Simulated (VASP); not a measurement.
Set up this calculation in VASP 6.6.1, as the native input.

| Property | Result |
| --- | --- |
| Task | relaxation of cell and atoms |
| Functional | LDA |
| Potentials or basis | VASP PAW LDA potentials, release 64 (Ta_pv, N) |
| Cutoff | 600 eV |
| k mesh | 18 × 18 × 8 |
| Occupations | fermi-dirac, width 0.15 eV |
| Spin | no spin polarisation |
| Target pressure | 5 GPa |
| Dipole correction | no |
| Further INCAR settings | ALGO = Normal; EDIFF = 1e-06; IBRION = 2; EDIFFG = -0.001; NSW = 80; ISIF = 3 |

The structure of TaN lies in POSCAR:

```
TaN
1.0
    2.8742696507      0.0000000000      0.0000000000
   -1.4371348254      2.4891905348      0.0000000000
    0.0000000000      0.0000000000      5.8150136131
Ta N
2 2
Direct
    0.0000000000      0.0000000000      0.0000000000
    0.0000000000      0.0000000000      0.5000000000
    0.3333333333      0.6666666667      0.2500000000
    0.6666666667      0.3333333333      0.7500000000
```

These files were run (other wordings do the same):

INCAR

```
SYSTEM = TaN
PREC = Accurate
ENCUT = 600
EDIFF = 1E-6
ISMEAR = -1
SIGMA = 0.15
LREAL = .FALSE.
LASPH = .TRUE.
NELM = 80
ALGO = Normal
ISIF = 3
LWAVE = .FALSE.
LCHARG = .FALSE.
IBRION = 2
NSW = 80
EDIFFG = -0.001
PSTRESS = 50.0
```

KPOINTS

```
Automatic mesh
0
G
  18 18 8
  0 0 0
```

Potentials or basis: VASP PAW LDA potentials, release 64 (Ta_pv, N).

Run with:

```bash
$ cat potpaw_LDA.64/Ta_pv/POTCAR potpaw_LDA.64/N/POTCAR > POTCAR
$ mpirun -np 1 vasp_std > vasp.out
```

It gave:

| Item | Value |
| --- | --- |
| Relaxed volume | 10.32 Å³/atom |
| Relaxed cell | a = 2.866 Å, b = 2.866 Å, c = 5.803 Å, α = 90.00°, β = 90.00°, γ = 120.00° |
| Space group after relaxing (to 0.1 Å) | P6_3/mmc (No. 194) |
| Energy change on relaxing (the run minimises the enthalpy) | +1.8 meV/atom |
| Ionic steps | 12 |
| Pressure after relaxing | 5.0 GPa |
| Band gap on the k mesh | zero (bands 16 and 17 overlap by 1.05 eV) |

Caveat: the cell is relaxed towards a set pressure, so the run minimises the enthalpy, not the energy; spin-orbit coupling is left out, which moves the levels of the heavy elements.

Wall time 33 min on 1 thread of AMD EPYC 7R43 64-Core Processor (Zen 3) (shared host), peak memory 0.25 GiB.
